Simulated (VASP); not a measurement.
# Fe3Co (P4/mmm) in VASP: notebook

Fe3Co is run at these levels: PBEsol; tasks: single point.

All numbers are computed with VASP 6.6.1; they aren't measurements. Logs are shortened: lines on timing, memory, paths and dates and some standing lists are left out, and cuts for length are marked.

## 1. The cell of the first run

The structure is tetragonal, space group P4/mmm (No. 123). Conventional cell: a = 4.024 Å, b = 4.024 Å, c = 2.828 Å, α = 90.00°, β = 90.00°, γ = 90.00°. Within 3.2 Å of Fe (site symmetry 4/mmm) lie 10 Fe at 2.46 to 2.83 Å and 4 Co at 2.85 Å. Within 3.2 Å of Fe (site symmetry mmm) lie 10 Fe at 2.46 to 2.85 Å and 4 Co at 2.46 Å. Within 3.2 Å of Co (site symmetry 4/mmm) lie 12 Fe at 2.46 to 2.85 Å and 2 Co at 2.83 Å.

## 2. Single point, PBEsol

Input file INCAR:

```
SYSTEM = Fe3Co
PREC = Accurate
ENCUT = 520
EDIFF = 1E-7
ISMEAR = 0
SIGMA = 0.1
LREAL = .FALSE.
LASPH = .TRUE.
NELM = 60
ALGO = Fast
ISIF = 2
LWAVE = .FALSE.
LCHARG = .TRUE.
GGA = PS
LELF = .TRUE.
LVHAR = .TRUE.
NBANDS = 24
```

Input file KPOINTS:

```
Automatic mesh
0
G
  10 10 14
  0 0 0
```

Input file POSCAR:

```
Fe3Co
1.0
    4.0235794450      0.0000000000      0.0000000000
    0.0000000000      4.0235794450      0.0000000000
    0.0000000000      0.0000000000      2.8277051700
Fe Co
3 1
Direct
    0.5000000000      0.5000000000      0.0000000000
    0.5000000000      0.0000000000      0.5000000000
    0.0000000000      0.5000000000      0.5000000000
    0.0000000000      0.0000000000      0.0000000000
```

Potentials or basis: VASP PAW PBE potentials, release 64 (Fe, Co).

Launch:

```bash
cat potpaw_PBE.64/Fe/POTCAR potpaw_PBE.64/Co/POTCAR > POTCAR
mpirun -np 1 vasp_std > vasp.out
```

OUTCAR:

```text
SYSTEM = Fe3Co
   PREC = Accurate
   ENCUT = 520
   EDIFF = 1E-7
   ISMEAR = 0
   LREAL = .FALSE.
   LASPH = .TRUE.
   NELM = 60
   ISIF = 2
   GGA = PS

 ion  position               nearest neighbor table
   1  0.500  0.500  0.000-   2 2.46   3 2.46   2 2.46   3 2.46   2 2.46   2 2.46   3 2.46   3 2.46
                             4 2.85   4 2.85   4 2.85   4 2.85
   2  0.500  0.000  0.500-   1 2.46   4 2.46   1 2.46   4 2.46   1 2.46   1 2.46   4 2.46   4 2.46
                             3 2.85   3 2.85   3 2.85   3 2.85
   3  0.000  0.500  0.500-   1 2.46   4 2.46   1 2.46   4 2.46   4 2.46   4 2.46   1 2.46   1 2.46
                             2 2.85   2 2.85   2 2.85   2 2.85
   4  0.000  0.000  0.000-   2 2.46   3 2.46   2 2.46   3 2.46   3 2.46   3 2.46   2 2.46   2 2.46
                             1 2.85   1 2.85   1 2.85   1 2.85

  LATTYP: Found a simple tetragonal cell.
 ALAT       =     4.0235794450
 C/A-ratio  =     0.7027834814

  Lattice vectors:

 A1 = (   4.0235794450,   0.0000000000,   0.0000000000)
 A2 = (   0.0000000000,   4.0235794450,   0.0000000000)
 A3 = (   0.0000000000,   0.0000000000,   2.8277051700)

Analysis of symmetry for initial positions (statically):
=====================================================================
 Subroutine PRICEL returns:
 Original cell was already a primitive cell.

 Routine SETGRP: Setting up the symmetry group for a
 simple tetragonal supercell.

 Subroutine GETGRP returns: Found 16 space group operations
 (whereof 16 operations were pure point group operations)
 out of a pool of 16 trial point group operations.

The static configuration has the point symmetry D_4h.

Analysis of symmetry for dynamics (positions and initial velocities):
=====================================================================
 Subroutine PRICEL returns:
 Original cell was already a primitive cell.

 Routine SETGRP: Setting up the symmetry group for a
 simple tetragonal supercell.

 Subroutine GETGRP returns: Found 16 space group operations
 (whereof 16 operations were pure point group operations)
 out of a pool of 16 trial point group operations.

The dynamic configuration has the point symmetry D_4h.

 Subroutine INISYM returns: Found 16 space group operations
 (whereof 16 operations are pure point group operations),
 and found     1 'primitive' translations

----------------------------------------------------------------------------------------

                                     Primitive cell

  volume of cell :      45.7783

  direct lattice vectors                    reciprocal lattice vectors
     4.023579445  0.000000000  0.000000000     0.248534921  0.000000000  0.000000000
     0.000000000  4.023579445  0.000000000     0.000000000  0.248534921  0.000000000
     0.000000000  0.000000000  2.827705170     0.000000000  0.000000000  0.353643658

  length of vectors
     4.023579445  4.023579445  2.827705170     0.248534921  0.248534921  0.353643658

  position of ions in fractional coordinates (direct lattice)
     0.500000000  0.500000000  0.000000000
     0.500000000  0.000000000  0.500000000
     0.000000000  0.500000000  0.500000000
     0.000000000  0.000000000  0.000000000

  ion indices of the primitive-cell ions
   primitive index   ion index
                 1           1
                 2           2
                 3           3
                 4           4

----------------------------------------------------------------------------------------

 KPOINTS: Automatic mesh

Automatic generation of k-mesh.
 Grid dimensions read from file:
 generate k-points for:   10   10   14

 Generating k-lattice:

  Cartesian coordinates                     Fractional coordinates (reciprocal lattice)
     0.024853492  0.000000000  0.000000000     0.100000000  0.000000000  0.000000000
     0.000000000  0.024853492  0.000000000     0.000000000  0.100000000  0.000000000
     0.000000000  0.000000000  0.025260261     0.000000000  0.000000000  0.071428571

  Length of vectors
     0.024853492  0.024853492  0.025260261

  Shift w.r.t. Gamma in fractional coordinates (k-lattice)
     0.000000000  0.000000000  0.000000000

 Subroutine IBZKPT returns following result:
 ===========================================

 Found    168 irreducible k-points:

 Following reciprocal coordinates:
            Coordinates               Weight
  0.000000  0.000000  0.000000      1.000000
  0.100000  0.000000  0.000000      4.000000
  0.200000  0.000000  0.000000      4.000000
  0.300000  0.000000  0.000000      4.000000
  0.400000  0.000000  0.000000      4.000000
  0.500000  0.000000  0.000000      2.000000
[... 16 lines left out ...]
  0.100000  0.000000  0.071429      8.000000
  0.200000  0.000000  0.071429      8.000000
 [... further k-points ...]
   k-points           NKPTS =    168   k-points in BZ     NKDIM =    168   number of bands    NBANDS=     24
   number of dos      NEDOS =    301   number of ions     NIONS =      4
   total plane-waves  NPLWV =  21600
   dimension x,y,z NGX =    30 NGY =   30 NGZ =   24
   dimension x,y,z NGXF=    60 NGYF=   60 NGZF=   48
   ions per type =               3   1
   NGX,Y,Z   is equivalent  to a cutoff of  12.40, 12.40, 14.11 a.u.
   NGXF,Y,Z  is equivalent  to a cutoff of  24.79, 24.79, 28.22 a.u.
 SYSTEM =  Fe3Co
   PREC   = accura    normal or accurate (medium, high low for compatibility)
   ISTART =      0    job   : 0-new  1-cont  2-samecut
   ICHARG =      2    charge: 1-file 2-atom 10-const
   ISPIN  =      1    spin polarized calculation?
   LNONCOLLINEAR =      F non collinear calculations
   LSORBIT =      F    spin-orbit coupling
   LASPH  =      T    aspherical Exc in radial PAW
   ENCUT  =  520.0 eV  38.22 Ry    6.18 a.u.   7.48  7.48  5.26*2*pi/ulx,y,z
   NELM   =     60;   NELMIN=  2; NELMDL= -5     # of ELM steps
   EDIFF  = 0.1E-06   stopping-criterion for ELM
   LREAL  =      F    real-space projection
   EDIFFG = 0.1E-05   stopping-criterion for IOM
   NSW    =      0    number of steps for IOM
   IBRION =     -1    ionic relax: 0-MD 1-quasi-New 2-CG
   NFREE  =      0    steps in history (QN), initial steepest desc. (CG)
   ISIF   =      2    stress and relaxation
   ISYM   =      2    0-nonsym 1-usesym 2-fastsym
   POTIM  = 0.5000    time-step for ionic-motion
   TEBEG  =    0.0;   TEEND  =   0.0 temperature during run
   PSTRESS=    0.0 pullay stress
   NELECT =      33.0000    total number of electrons
   NUPDOWN=      -1.0000    fix difference up-down
   EMIN   =  10.00;   EMAX   =-10.00  energy-range for DOS
   EFERMI =   0.00;   METHOD = LEGACY
   ISMEAR =     0;   SIGMA  =   0.10  broadening in eV -4-tet -1-fermi 0-gaus
   EFERMI_NEDOS =   21; number of points for ismear=-14 and -15
   IALGO  =     68    algorithm
   IMIX   =      4    mixing-type and parameters
     AMIX     =   0.40;   BMIX     =  1.00
     AMIX_MAG =   1.60;   BMIX_MAG =  1.00
  volume/ion in A,a.u.               =      11.44        77.23
  Fermi-wavevector in a.u.,A,eV,Ry     =   1.467888  2.773907 29.316425  2.154696
  Thomas-Fermi vector in A             =   2.583452
   LORBIT       =      0    0 simple, 1 ext, 2 COOP (PROOUT), +10 PAW based schemes
   GGA     = PS    functional components
   LHFCALC =     F    Hartree Fock is set to
   AEXX    =    0.0000 exact exchange contribution
   IVDW    =     0    specifies the selected vdW correction
   LEPSILON=     F    determine dielectric tensor
   LRPA    =     F    only Hartree local field effects (RPA)
 non-spin polarized calculation
 RMM-DIIS sequential band-by-band and
 Gauss-broadening in eV      SIGMA  =   0.10
  energy-cutoff  :      520.00
  volume of cell :       45.78
 maximum number of plane-waves:      1262
 NGX is ok and might be reduce to    30
   NGX = 15   NGY = 15   NGZ = 11

 number of electron      33.0000007 magnetization

 Free energy of the ion-electron system (eV)
  ---------------------------------------------------
  ext. energy  EPLUGINS =         0.00000000
  ---------------------------------------------------
  free energy    TOTEN  =       -32.35151134 eV

  energy without entropy =      -32.26412286  energy(sigma->0) =      -32.30781710

 E-fermi :   6.5032     XC(G=0): -13.2797

 val. band max:        6.5024814069   @ k =   0.1000   0.1000   0.4286
 cond. band min:       6.5065768681   @ k =   0.5000   0.4000   0.0714
 fundamental gap:      0.0040954612
 Fermi energy:         6.5032124759

 k-point     1 :       0.0000    0.0000    0.0000
  band No.  band energies     occupation
      1      -1.9128      2.00000
      2       2.1197      2.00000
      3       2.1692      2.00000
      4       2.4621      2.00000
      5       2.4908      2.00000
      6       3.8323      2.00000
[... 16 lines left out ...]
     23       7.6447      0.00000
     24      14.0531      0.00000

 k-point     2 :       0.1000    0.0000    0.0000
  band No.  band energies     occupation
      1      -1.8103      2.00000
      2       2.1142      2.00000
      3       2.2164      2.00000
      4       2.5049      2.00000
      5       2.5339      2.00000
      6       3.8571      2.00000
[... 16 lines left out ...]
     23       7.6715      0.00000
     24      14.0297      0.00000

 k-point     3 :       0.2000    0.0000    0.0000
  band No.  band energies     occupation
      1      -1.5073      2.00000
      2       2.0058      2.00000
      3       2.3957      2.00000
      4       2.6334      2.00000
      5       2.6556      2.00000
      6       3.9296      2.00000
[... 16 lines left out ...]
     23       8.6090      0.00000
     24      14.0631      0.00000
[... 514 lines left out ...]
 k-point    23 :       0.1000    0.0000    0.0714
  band No.  band energies     occupation
      1      -1.7052      2.00000
      2       2.1898      2.00000
      3       2.2885      2.00000
      4       2.5510      2.00000
      5       2.5772      2.00000
      6       3.8423      2.00000
[... 16 lines left out ...]
     23       8.4231      0.00000
     24      14.0410      0.00000

 k-point    24 :       0.2000    0.0000    0.0714
  band No.  band energies     occupation
      1      -1.4043      2.00000
      2       2.0877      2.00000
      3       2.4649      2.00000
      4       2.6755      2.00000
      5       2.7009      2.00000
      6       3.9129      2.00000
[... 16 lines left out ...]
     23       9.0246      0.00000
     24      14.0763      0.00000

 [... further k-points ...]
[... 5 lines left out ...]
  --------------------------------------------------------------------------------------
  -------------------------------------------------------------------------------------
  Total       -7.8657512     -7.8657512     -7.9168392      0.0000000      0.0000000      0.0000000
  in kB     -275.2906734   -275.2906734   -277.0786868      0.0000000      0.0000000      0.0000000
  external PRESSURE =    -275.8866779 kB  Pullay stress =       0.0000000 kB

 VOLUME and BASIS-vectors are now :
 -----------------------------------------------------------------------------
  energy-cutoff  :      520.00
  volume of cell :       45.78
      direct lattice vectors                 reciprocal lattice vectors
     4.023579445  0.000000000  0.000000000     0.248534921  0.000000000  0.000000000
     0.000000000  4.023579445  0.000000000     0.000000000  0.248534921  0.000000000
     0.000000000  0.000000000  2.827705170     0.000000000  0.000000000  0.353643658

 POSITION                                       TOTAL-FORCE (eV/Angst)
 -----------------------------------------------------------------------------------
      2.01179      2.01179      0.00000         0.000000      0.000000      0.000000
      2.01179      0.00000      1.41385         0.000000      0.000000      0.000000
      0.00000      2.01179      1.41385         0.000000      0.000000      0.000000
      0.00000      0.00000      0.00000         0.000000      0.000000      0.000000
 -----------------------------------------------------------------------------------
    total drift:                                0.000000      0.000000     -0.000000

  FREE ENERGIE OF THE ION-ELECTRON SYSTEM (eV)
  ---------------------------------------------------
  free  energy   TOTEN  =       -32.3515113413 eV

  energy  without entropy=      -32.2641228586  energy(sigma->0) =      -32.30781710
```

Wall time 1.8 min (1 thread of Intel Xeon 6975P-C (Granite Rapids), shared host); peak memory 0.28 GiB.

Results:

| Property | Result |
| --- | --- |
| Free energy | -32.3515 eV |
| Pressure | -27.6 GPa |

Caveat: the PAW data sets were made with another functional, which shifts forces and pressure a little; the run has no spin polarisation. Spin polarisation is off, so any magnetic state and its effect on volume and gap are missing.

## 3. Single point, PBEsol

This run uses another cell than the first one, of 11.90 Å³/atom, 1.040 times its volume.

Input file INCAR:

```
PREC = Accurate
ENCUT = 520
EDIFF = 1E-6
ISMEAR = 0
SIGMA = 0.1
LREAL = F
LASPH = T
NELM = 80
ALGO = Fast
ISIF = 2
LWAVE = F
LCHARG = T
GGA = PS
LELF = T
LVHAR = T
NBANDS = 24
```

Input file KPOINTS:

```
regular mesh
0
Gamma
  10 10 14
```

Input file POSCAR:

```
Fe3Co
1.0
    4.0765273517      0.0000000000      0.0000000000
    0.0000000000      4.0765273517      0.0000000000
    0.0000000000      0.0000000000      2.8649160842
Fe Co
3 1
Direct
    0.5000000000      0.5000000000      0.0000000000
    0.5000000000      0.0000000000      0.5000000000
    0.0000000000      0.5000000000      0.5000000000
    0.0000000000      0.0000000000      0.0000000000
```

Potentials or basis: VASP PAW PBE potentials, release 64 (Fe, Co).

Launch:

```bash
cat potpaw_PBE.64/Fe/POTCAR potpaw_PBE.64/Co/POTCAR > POTCAR
mpirun -np 1 vasp_std > vasp.out
```

It took 92 s on 1 thread of Intel Xeon 6975P-C (Granite Rapids), shared host; peak memory 0.29 GiB.

It converged, with:

* Free energy: -32.0043 eV
* Pressure: -32.9 GPa

Stress tensor (GPa, compression positive):
```
-32.86   0.00   0.00
  0.00 -32.86   0.00
  0.00   0.00 -33.07
```

Levels at points of the mesh, in eV from the Fermi level:
```
           k point  band 13  band 14  band 15  band 16  band 17  band 18  band 19  band 20
(0.00, 0.00, 0.00)    -0.11    -0.06     0.07     0.20     0.45     0.45     0.75     0.75
(0.50, 0.00, 0.00)    -0.63    -0.49    -0.39    -0.38    -0.27    -0.26    -0.10     0.06
(0.50, 0.50, 0.00)    -1.05    -1.05    -1.02    -1.01    -0.46    -0.46    -0.28    -0.25
(0.00, 0.00, 0.50)    -1.05    -1.05    -0.50    -0.28     0.01     0.02     0.24     0.26
(0.50, 0.00, 0.50)    -0.35    -0.26    -0.17    -0.15     0.02     0.28     0.30     0.33
(0.50, 0.50, 0.50)     0.00     0.12     0.22     0.22     0.47     0.50     0.50     0.54
```

Caveat: the PAW data sets were made with another functional, which shifts forces and pressure a little; the run has no spin polarisation. Spin polarisation is off, so any magnetic state and its effect on volume and gap are missing.

## 4. Single point, PBEsol

This run uses another cell than the first one, of 12.59 Å³/atom, 1.100 times its volume.

Input file INCAR:

```
SYSTEM = Fe3Co
PREC = Accurate ; ENCUT = 520
EDIFF = 1E-6 ; ISMEAR = 0
SIGMA = 0.1 ; LREAL = .FALSE.
LASPH = .TRUE. ; NELM = 80
ALGO = Fast ; ISIF = 2
LWAVE = .FALSE. ; LCHARG = .TRUE.
GGA = PS ; LELF = .TRUE.
LVHAR = .TRUE. ; NBANDS = 24
```

Input file KPOINTS:

```
regular mesh
0
G
  10 10 14
  0 0 0
```

Input file POSCAR:

```
Fe3Co
1.0
    4.1534610540      0.0000000000      0.0000000000
    0.0000000000      4.1534610540      0.0000000000
    0.0000000000      0.0000000000      2.9189838194
Fe Co
3 1
Direct
    0.5000000000      0.5000000000      0.0000000000
    0.5000000000      0.0000000000      0.5000000000
    0.0000000000      0.5000000000      0.5000000000
    0.0000000000      0.0000000000      0.0000000000
```

Launch:

```bash
cat potpaw_PBE.64/Fe/POTCAR potpaw_PBE.64/Co/POTCAR > POTCAR
mpirun -np 1 vasp_std > vasp.out
```

It took 78 s on 1 thread of Intel Xeon 6975P-C (Granite Rapids), shared host; peak memory 0.3 GiB.

The run converged. Its results:

```
Free energy : -31.3886 eV
Pressure    : -38.6 GPa
```

Stress tensor (GPa, compression positive):
```
-38.49   0.00   0.00
  0.00 -38.49   0.00
  0.00   0.00 -38.75
```

Levels at points of the mesh, in eV from the Fermi level:
```
           k point  band 13  band 14  band 15  band 16  band 17  band 18  band 19  band 20
(0.00, 0.00, 0.00)    -0.10    -0.05     0.06     0.18     0.48     0.48     0.69     0.69
(0.50, 0.00, 0.00)    -0.58    -0.45    -0.36    -0.35    -0.24    -0.24    -0.09     0.06
(0.50, 0.50, 0.00)    -0.96    -0.96    -0.94    -0.93    -0.43    -0.43    -0.26    -0.23
(0.00, 0.00, 0.50)    -0.97    -0.97    -0.46    -0.26     0.01     0.01     0.22     0.24
(0.50, 0.00, 0.50)    -0.32    -0.24    -0.15    -0.14     0.01     0.26     0.27     0.30
(0.50, 0.50, 0.50)     0.00     0.11     0.20     0.20     0.51     0.53     0.53     0.55
```

Caveat: the PAW data sets were made with another functional, which shifts forces and pressure a little; the run has no spin polarisation. Spin polarisation is off, so any magnetic state and its effect on volume and gap are missing.

## 5. Single point, PBEsol

This run uses another cell than the first one, of 13.50 Å³/atom, 1.180 times its volume.

Input file INCAR:

```
SYSTEM = Fe3Co
ALGO = Fast ; EDIFF = 1E-7
ENCUT = 520 ; GGA = PS
ISIF = 2 ; ISMEAR = 0
LASPH = .TRUE. ; LCHARG = .TRUE.
LELF = .TRUE. ; LREAL = .FALSE.
LVHAR = .TRUE. ; LWAVE = .FALSE.
NBANDS = 24 ; NELM = 60
PREC = Accurate ; SIGMA = 0.1
```

Input file KPOINTS:

```
k-points
0
G
  10 10 14
  0 0 0
```

Input file POSCAR:

```
Fe3Co
1.0
    4.2518041347      0.0000000000      0.0000000000
    0.0000000000      4.2518041347      0.0000000000
    0.0000000000      0.0000000000      2.9880977120
Fe Co
3 1
Direct
    0.5000000000      0.5000000000      0.0000000000
    0.5000000000      0.0000000000      0.5000000000
    0.0000000000      0.5000000000      0.5000000000
    0.0000000000      0.0000000000      0.0000000000
```

Launch:

```bash
cat potpaw_PBE.64/Fe/POTCAR potpaw_PBE.64/Co/POTCAR > POTCAR
mpirun -np 1 vasp_std > vasp.out
```

It took 84 s on 1 thread of Intel Xeon 6975P-C (Granite Rapids), shared host; peak memory 0.31 GiB.

It converged, with:

| Quantity | Value |
| --- | --- |
| Free energy | -30.4531 eV |
| Pressure | -42.9 GPa |

Stress tensor (GPa, compression positive):
```
-42.81   0.00   0.00
  0.00 -42.81   0.00
  0.00   0.00 -43.10
```

Levels at points of the mesh, in eV from the Fermi level:
```
           k point  band 12  band 13  band 14  band 15  band 16  band 17  band 18  band 19  band 20  band 21
(0.00, 0.00, 0.00)    -0.13    -0.10    -0.04     0.06     0.16     0.53     0.53     0.62     0.62     0.66
(0.50, 0.00, 0.00)    -0.91    -0.53    -0.40    -0.33    -0.31    -0.22    -0.22    -0.08     0.06     0.67
(0.50, 0.50, 0.00)    -0.91    -0.86    -0.86    -0.85    -0.83    -0.38    -0.38    -0.23    -0.21     0.57
(0.00, 0.00, 0.50)    -1.00    -0.87    -0.87    -0.41    -0.23     0.01     0.01     0.19     0.21     0.69
(0.50, 0.00, 0.50)    -1.65    -0.29    -0.21    -0.13    -0.12     0.01     0.23     0.24     0.27     2.15
(0.50, 0.50, 0.50)    -0.06     0.00     0.10     0.18     0.18     0.56     0.57     0.57     0.59     0.76
```

Caveat: the PAW data sets were made with another functional, which shifts forces and pressure a little; the run has no spin polarisation.

## 6. Summary

| cell | further INCAR settings | gap on the mesh (eV) | pressure (GPa) |
| --- | --- | --- | --- |
| a = 4.024, b = 4.024, c = 2.828 Å, 4 atoms | ALGO = Fast; EDIFF = 1e-07; NBANDS = 24 | none | -27.6 |
| a = 4.077, b = 4.077, c = 2.865 Å, 4 atoms | ALGO = Fast; EDIFF = 1e-06; NBANDS = 24 | none | -32.9 |
| a = 4.153, b = 4.153, c = 2.919 Å, 4 atoms | ALGO = Fast; EDIFF = 1e-06; NBANDS = 24 | none | -38.6 |
| a = 4.252, b = 4.252, c = 2.988 Å, 4 atoms | ALGO = Fast; EDIFF = 1e-07; NBANDS = 24 | none | -42.9 |

Alike in all rows: task single point; level PBEsol; potentials or basis VASP PAW PBE potentials, release 64 (Fe, Co); no spin polarisation; k mesh 10 × 10 × 14; cutoff (eV) 520; smearing gaussian 0.1 eV.

Caveats: the PAW data sets were made with another functional, which shifts forces and pressure a little; the run has no spin polarisation.

Absolute energies hang on the potentials; compare differences alone.
